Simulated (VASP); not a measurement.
# In7P8 (a cell with a defect) in VASP: single point with r2SCAN

Aim: the single point of In7P8 (a cell with a defect) with r2SCAN.

All numbers are computed with VASP 6.6.1; they aren't measurements. Logs are shortened: lines on timing, memory, paths and dates and some standing lists are left out, and cuts for length are marked.

### 1 The cell of the first run

The cell holds a defect, 15 atoms: a = 8.348 Å, b = 8.348 Å, c = 8.348 Å, α = 60.00°, β = 60.00°, γ = 60.00°.

### 2 Single point, r2SCAN, collinear spin, zero start

POSCAR

```
In7P8
1.0
    0.0000000000      5.9032460000      5.9032460000
    5.9032460000      0.0000000000      5.9032460000
    5.9032460000      5.9032460000      0.0000000000
P In
8 7
Direct
    0.1235662000      0.1267594000      0.1275873000
    0.1235152000      0.1205577000      0.6256078000
    0.1267163000      0.6255552000      0.1268945000
    0.1229310000      0.6248220000      0.6216353000
    0.6273394000      0.1286764000      0.1259736000
    0.6252236000      0.1308723000      0.6224023000
    0.6199543000      0.6296019000      0.1234374000
    0.6284731000      0.6261519000      0.6205209000
    0.0008484000      0.9985060000      0.4951672000
    0.0036402000      0.5023824000      0.0021769000
    0.9997873000      0.4965476000      0.4968774000
    0.4990497000      0.9990438000      0.9964541000
    0.4954755000      0.0016889000      0.5022386000
    0.4958716000      0.5034459000      0.0006685000
    0.4970963000      0.4997891000      0.5059094000
```

INCAR.step1

```
SYSTEM = In7P8
PREC     = Accurate       ! precision mode
ENCUT    = 440            ! plane-wave cutoff, eV
ISMEAR   = -1             ! smearing method
SIGMA    = 0.05           ! smearing width, eV
LREAL    = .FALSE.        ! projectors in reciprocal space
LASPH    = .TRUE.         ! aspherical terms in the spheres
NELM     = 200            ! most SCF steps
ISPIN    = 2              ! spin polarisation
MAGMOM   = 0 0 0 0 0 0 0 0 0 0 0 0 0 0 0 ! initial moments
NBANDS   = 82             ! bands
GGA      = PE             ! functional
ALGO     = Normal         ! electronic algorithm
EDIFF    = 1E-5           ! SCF threshold, eV
LWAVE    = .TRUE.         ! write WAVECAR
LCHARG   = .FALSE.        ! write CHGCAR
GGA_COMPAT= .FALSE.
```

INCAR.step2

```
SYSTEM = In7P8
PREC     = Accurate       ! precision mode
ENCUT    = 440            ! plane-wave cutoff, eV
EDIFF    = 1E-6           ! SCF threshold, eV
ISMEAR   = -1             ! smearing method
SIGMA    = 0.05           ! smearing width, eV
LREAL    = .FALSE.        ! projectors in reciprocal space
LASPH    = .TRUE.         ! aspherical terms in the spheres
NELM     = 200            ! most SCF steps
ALGO     = Normal         ! electronic algorithm
ISIF     = 2              ! what is computed and relaxed
LWAVE    = .FALSE.        ! write WAVECAR
LCHARG   = .FALSE.        ! write CHGCAR
ISPIN    = 2              ! spin polarisation
MAGMOM   = 0 0 0 0 0 0 0 0 0 0 0 0 0 0 0 ! initial moments
LORBIT   = 11             ! projections on sites
METAGGA  = R2SCAN         ! meta-GGA
LMIXTAU  = .TRUE.       
NBANDS   = 82             ! bands
ISTART   = 1            
GGA_COMPAT= .FALSE.
```

KPOINTS

```
Automatic mesh
0
G
  1 1 1
  0 0 0
```

Potentials or basis: VASP PAW PBE potentials, release 64 (P, In_d).

Run with:

```console
$ cat potpaw_PBE.64/P/POTCAR potpaw_PBE.64/In_d/POTCAR > POTCAR
$ cp INCAR.step1 INCAR
$ mpirun -np 1 vasp_gam > vasp.out
$ cp INCAR.step2 INCAR
$ mpirun -np 1 vasp_gam > vasp.out
```

OUTCAR:

```text
SYSTEM = In7P8
   PREC = Accurate
   ENCUT = 440
   EDIFF = 1E-6
   ISMEAR = -1
   LREAL = .FALSE.
   LASPH = .TRUE.
   NELM = 200
   ISIF = 2
   ISPIN = 2
   LORBIT = 11
   METAGGA = R2SCAN
   ISTART = 1

 ion  position               nearest neighbor table
   1  0.124  0.127  0.128-   9 2.51  12 2.56  10 2.56
   2  0.124  0.121  0.626-  13 2.54   9 2.56  11 2.56
   3  0.127  0.626  0.127-  14 2.52  11 2.52  10 2.53
   4  0.123  0.625  0.622-   9 2.55  15 2.55  11 2.56  10 2.60
   5  0.627  0.129  0.126-  14 2.56  13 2.57  12 2.64
   6  0.625  0.131  0.622-  15 2.52  12 2.55   9 2.56  13 2.58
   7  0.620  0.630  0.123-  12 2.52  14 2.54  15 2.61  10 2.62
   8  0.628  0.626  0.621-  11 2.53  15 2.54  13 2.56  14 2.59
   9  0.001  0.999  0.495-   1 2.51   4 2.55   2 2.56   6 2.56
  10  0.004  0.502  0.002-   3 2.53   1 2.56   4 2.60   7 2.62
  11  1.000  0.497  0.497-   3 2.52   8 2.53   2 2.56   4 2.56
  12  0.499  0.999  0.996-   7 2.52   6 2.55   1 2.56   5 2.64
  13  0.495  0.002  0.502-   2 2.54   8 2.56   5 2.57   6 2.58
  14  0.496  0.503  0.001-   3 2.52   7 2.54   5 2.56   8 2.59
  15  0.497  0.500  0.506-   6 2.52   8 2.54   4 2.55   7 2.61

  LATTYP: Found a face centered cubic cell.
 ALAT       =    11.8064920000

  Lattice vectors:

 A1 = (   0.0000000000,   5.9032460000,   5.9032460000)
 A2 = (   5.9032460000,   0.0000000000,   5.9032460000)
 A3 = (   5.9032460000,   5.9032460000,   0.0000000000)

Analysis of symmetry for initial positions (statically):
=====================================================================
 Subroutine PRICEL returns:
 Original cell was already a primitive cell.

 Routine SETGRP: Setting up the symmetry group for a
 face centered cubic supercell.

 Subroutine GETGRP returns: Found  1 space group operations
 (whereof  1 operations were pure point group operations)
 out of a pool of 48 trial point group operations.

The static configuration has the point symmetry C_1 .

Analysis of symmetry for dynamics (positions and initial velocities):
=====================================================================
 Subroutine PRICEL returns:
 Original cell was already a primitive cell.

 Routine SETGRP: Setting up the symmetry group for a
 face centered cubic supercell.

 Subroutine GETGRP returns: Found  1 space group operations
 (whereof  1 operations were pure point group operations)
 out of a pool of 48 trial point group operations.

The dynamic configuration has the point symmetry C_1 .

Analysis of structural, dynamic, and magnetic symmetry:
=====================================================================
 Subroutine PRICEL returns:
 Original cell was already a primitive cell.

 Routine SETGRP: Setting up the symmetry group for a
 face centered cubic supercell.

 Subroutine GETGRP returns: Found  1 space group operations
 (whereof  1 operations were pure point group operations)
 out of a pool of 48 trial point group operations.

The overall configuration has the point symmetry C_1 .

 Subroutine INISYM returns: Found  1 space group operations
 (whereof  1 operations are pure point group operations),
 and found     1 'primitive' translations

----------------------------------------------------------------------------------------

                                     Primitive cell

  volume of cell :     411.4363

  direct lattice vectors                    reciprocal lattice vectors
     0.000000000  5.903246000  5.903246000    -0.084699164  0.084699164  0.084699164
     5.903246000  0.000000000  5.903246000     0.084699164 -0.084699164  0.084699164
     5.903246000  5.903246000  0.000000000     0.084699164  0.084699164 -0.084699164

  length of vectors
     8.348450555  8.348450555  8.348450555     0.146703255  0.146703255  0.146703255

  position of ions in fractional coordinates (direct lattice)
     0.123566200  0.126759400  0.127587300
     0.123515200  0.120557700  0.625607800
     0.126716300  0.625555200  0.126894500
[... 81 lines left out ...]
   NSW    =      0    number of steps for IOM
   IBRION =     -1    ionic relax: 0-MD 1-quasi-New 2-CG
   NFREE  =      0    steps in history (QN), initial steepest desc. (CG)
   ISIF   =      2    stress and relaxation
   ISYM   =      2    0-nonsym 1-usesym 2-fastsym
   POTIM  = 0.5000    time-step for ionic-motion
   TEBEG  =    0.0;   TEEND  =   0.0 temperature during run
   PSTRESS=    0.0 pullay stress
   NELECT =     131.0000    total number of electrons
   NUPDOWN=      -1.0000    fix difference up-down
   EMIN   =  10.00;   EMAX   =-10.00  energy-range for DOS
   EFERMI =   0.00;   METHOD = LEGACY
   ISMEAR =    -1;   SIGMA  =   0.05  broadening in eV -4-tet -1-fermi 0-gaus
   EFERMI_NEDOS =   21; number of points for ismear=-14 and -15
   IALGO  =     38    algorithm
   IMIX   =      4    mixing-type and parameters
     AMIX     =   0.40;   BMIX     =  1.00
     AMIX_MAG =   1.60;   BMIX_MAG =  1.00
  volume/ion in A,a.u.               =      27.43       185.10
  Fermi-wavevector in a.u.,A,eV,Ry     =   1.117887  2.112499 17.002796  1.249670
  Thomas-Fermi vector in A             =   2.254513
   LORBIT       =     11    0 simple, 1 ext, 2 COOP (PROOUT), +10 PAW based schemes
   METAGGA = R2SCAN    functional components
   LHFCALC =     F    Hartree Fock is set to
   AEXX    =    0.0000 exact exchange contribution
   IVDW    =     0    specifies the selected vdW correction
   LEPSILON=     F    determine dielectric tensor
   LRPA    =     F    only Hartree local field effects (RPA)
 spin polarized calculation
  energy-cutoff  :      440.00
  volume of cell :      411.44
 maximum number of plane-waves:      4305
 NGX is ok and might be reduce to    60
   NGX = 29   NGY = 29   NGZ = 29

 number of electron     131.0000008 magnetization       2.9997538

 Free energy of the ion-electron system (eV)
  ---------------------------------------------------
  ext. energy  EPLUGINS =         0.00000000
  ---------------------------------------------------
  free energy    TOTEN  =      -220.35904138 eV

  energy without entropy =     -220.35890076  energy(sigma->0) =     -220.35897107

 E-fermi :   4.7359     XC(G=0):  -9.2699

 val. band max:        4.2580098932   @ k =   0.0000   0.0000   0.0000
 cond. band min:       5.2037061824   @ k =   0.0000   0.0000   0.0000
 fundamental gap:      0.9456962892
 Fermi energy:         4.7358891636

 spin component 1

 k-point     1 :       0.0000    0.0000    0.0000
  band No.  band energies     occupation
      1     -10.8452      1.00000
      2     -10.8281      1.00000
      3     -10.8170      1.00000
      4     -10.7903      1.00000
      5     -10.7708      1.00000
      6     -10.7580      1.00000
[... 69 lines left out ...]
     76       6.7649      0.00000
     77       6.8539      0.00000
 Fermi energy:         4.7358891636

 spin component 2

 k-point     1 :       0.0000    0.0000    0.0000
  band No.  band energies     occupation
      1     -10.8191      1.00000
      2     -10.8103      1.00000
      3     -10.8005      1.00000
      4     -10.7756      1.00000
      5     -10.7509      1.00000
      6     -10.7384      1.00000
[... 69 lines left out ...]
     76       6.8764      0.00000
     77       6.9625      0.00000
 [bands above 77 left out]

------------------------ aborting loop because EDIFF is reached ----------------------------------------

  FORCE on cell =-STRESS in cart. coord.  units (eV):
  Direction    XX          YY          ZZ          XY          YZ          ZX
  --------------------------------------------------------------------------------------
  -------------------------------------------------------------------------------------
  Total        7.4365693      6.9524068      6.9598352     -0.5435750     -0.3655729      0.2589125
  in kB       28.9588008     27.0734200     27.1023467     -2.1167395     -1.4235803      1.0082333
  external PRESSURE =      27.7115225 kB  Pullay stress =       0.0000000 kB

 VOLUME and BASIS-vectors are now :
 -----------------------------------------------------------------------------
  energy-cutoff  :      440.00
  volume of cell :      411.44
      direct lattice vectors                 reciprocal lattice vectors
     0.000000000  5.903246000  5.903246000    -0.084699164  0.084699164  0.084699164
     5.903246000  0.000000000  5.903246000     0.084699164 -0.084699164  0.084699164
     5.903246000  5.903246000  0.000000000     0.084699164  0.084699164 -0.084699164

 POSITION                                       TOTAL-FORCE (eV/Angst)
 -----------------------------------------------------------------------------------
      1.50147      1.48262      1.47773         0.051522      0.049813      0.465013
      4.40480      4.42226      1.44082        -0.164574     -0.236428      0.183709
      4.44190      1.49713      4.44084        -0.206295     -0.017193     -0.205168
      7.35814      4.39536      4.41417         0.160775      0.179993     -0.229952
      1.50326      4.44699      4.46295         0.048985     -0.411990     -0.484457
      4.44677      7.36504      4.46342        -0.230272      0.115380     -0.356380
      4.44538      4.38842      7.37644        -0.121639      0.340799      0.093284
      7.35942      7.37312      7.40636         0.293330      0.055376     -0.135679
      8.81752      2.92810      5.89943         0.209541      0.161222     -0.080490
      2.97854      0.03434      2.98718        -0.079665     -0.441497     -0.222985
      5.86443      8.83518      8.83323         0.088869      0.266974     -0.001325
     11.77991      8.82833      8.84361         0.382621      0.177785      0.260742
      2.97481      5.88975      2.93488        -0.087688      0.014596      0.236622
      2.97591      2.93120      5.89922        -0.246764      0.164682      0.202897
      5.93689      5.92099      5.88486        -0.098746     -0.419511      0.274166
 -----------------------------------------------------------------------------------
    total drift:                                0.000099      0.001100     -0.000088

  FREE ENERGIE OF THE ION-ELECTRON SYSTEM (eV)
  ---------------------------------------------------
  free  energy   TOTEN  =      -220.3590413835 eV

  energy  without entropy=     -220.3589007600  energy(sigma->0) =     -220.35897107

 total charge

# of ion       s       p       d       tot
------------------------------------------
    1        1.005   1.509   0.000   2.514
    2        1.007   1.503   0.000   2.510
    3        1.005   1.517   0.000   2.522
    4        0.935   1.644   0.000   2.579
    5        1.011   1.485   0.000   2.496
    6        0.935   1.651   0.000   2.586
    7        0.936   1.641   0.000   2.577
    8        0.935   1.650   0.000   2.584
    9        0.746   0.833   9.910  11.489
   10        0.743   0.799   9.904  11.446
   11        0.745   0.827   9.911  11.482
   12        0.744   0.809   9.906  11.459
   13        0.746   0.813   9.906  11.465
   14        0.747   0.824   9.908  11.479
   15        0.735   0.825   9.915  11.475
--------------------------------------------------
tot         12.973  18.330  69.360 100.664

 magnetization (x)

# of ion       s       p       d       tot
------------------------------------------
    1        0.028   0.360   0.000   0.388
    2        0.028   0.368   0.000   0.396
    3        0.027   0.350   0.000   0.377
    4       -0.001   0.008   0.000   0.008
    5        0.029   0.385   0.000   0.414
    6       -0.001   0.008   0.000   0.007
    7       -0.001   0.008   0.000   0.007
    8       -0.001   0.008   0.000   0.007
    9       -0.014  -0.015   0.016  -0.013
   10       -0.015  -0.013   0.014  -0.014
   11       -0.014  -0.014   0.015  -0.013
   12       -0.014  -0.015   0.013  -0.016
   13       -0.015  -0.013   0.015  -0.013
   14       -0.015  -0.014   0.016  -0.012
   15       -0.001  -0.002   0.002  -0.002
--------------------------------------------------
tot          0.020   1.409   0.091   1.520
```

Wall time 5.1 min (1 thread of Intel Xeon (Emerald Rapids), shared host); peak memory 0.72 GiB.

What came out:

```yaml
Free_energy: -220.3590 eV
Pressure: 2.8 GPa
Largest_force: 0.638 eV/Å
Net_moment: 3.00 μB per cell
Site_moments: P +0.39, +0.40, +0.38, +0.01, +0.41 (each value once); In -0.01, -0.02, -0.00 (each value once) μB
Valence_electrons_inside_the_program's_atomic_spheres: P 2.51, 2.52, 2.58, 2.50, 2.59 (each value once); In 11.49, 11.45, 11.48, 11.46, 11.47 (each value once)
```

Forces on the atoms (eV/Å):
```
P    0.052  0.050  0.465
P   -0.165 -0.236  0.184
P   -0.206 -0.017 -0.205
P    0.161  0.180 -0.230
P    0.049 -0.412 -0.484
P   -0.230  0.115 -0.356
P   -0.122  0.341  0.093
P    0.293  0.055 -0.136
In   0.210  0.161 -0.080
In  -0.080 -0.441 -0.223
In   0.089  0.267 -0.001
In   0.383  0.178  0.261
In  -0.088  0.015  0.237
In  -0.247  0.165  0.203
In  -0.099 -0.420  0.274
```

Caveat: the k points lie up to 0.92 Å⁻¹ apart, too coarse for converged energies, forces and pressures; the PAW data sets were made with another functional, which shifts forces and pressure a little; spin-orbit coupling is left out, which moves the levels of the heavy elements.
